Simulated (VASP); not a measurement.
The system is NbSb (zincblende type).

```
Nb Sb
1.0
     0.00000    3.21951    3.21951
     3.21951    0.00000    3.21951
     3.21951    3.21951    0.00000
Nb Sb
1 1
Direct
  0.00000 0.00000 0.00000
  0.25000 0.25000 0.25000
```

| Quantity | Value |
| --- | --- |
| Program | VASP 6.6.1 |
| Task | relaxation of cell and atoms |
| Functional | PBE |
| Potentials or basis | VASP PAW PBE potentials, release 64 (Nb_sv, Sb) |
| Cutoff | 600 eV |
| k mesh | 10 × 10 × 10 |
| Occupations | fermi-dirac, width 0.05 eV |
| Spin | no spin polarisation |

At the start: pressure -4.0 GPa; volume 33.37 Å³/atom.

Question: Where does the relaxation end?

Answer: Over 3 steps the energy falls by 29.7 meV/atom and the volume is 31.15 Å³/atom (-6.6 %); space group F-43m (No. 216, to 0.1 Å) before and after.

Step by step:
```
step  energy change (eV)  largest force (eV/Å)  pressure (GPa)  volume (Å³)
   1              0.0000                0.0000           -4.00        66.74
   2             -0.0198                0.0000            4.07        59.01
   3             -0.0595                0.0000           -0.02        62.31
```

Final structure:
```
CELL_PARAMETERS angstrom
0.00000 3.14654 3.14654
3.14654 0.00000 3.14654
3.14654 3.14654 0.00000
ATOMIC_POSITIONS crystal
Nb 0.00000 0.00000 0.00000
Sb 0.25000 0.25000 0.25000
```

The PBE cell relaxation behind this (2 atoms in its input) took 60 s of wall time on one MPI rank of Intel Xeon 8481C. The command was `mpirun -np 1 vasp_std > vasp.out`. The host was shared with other jobs.
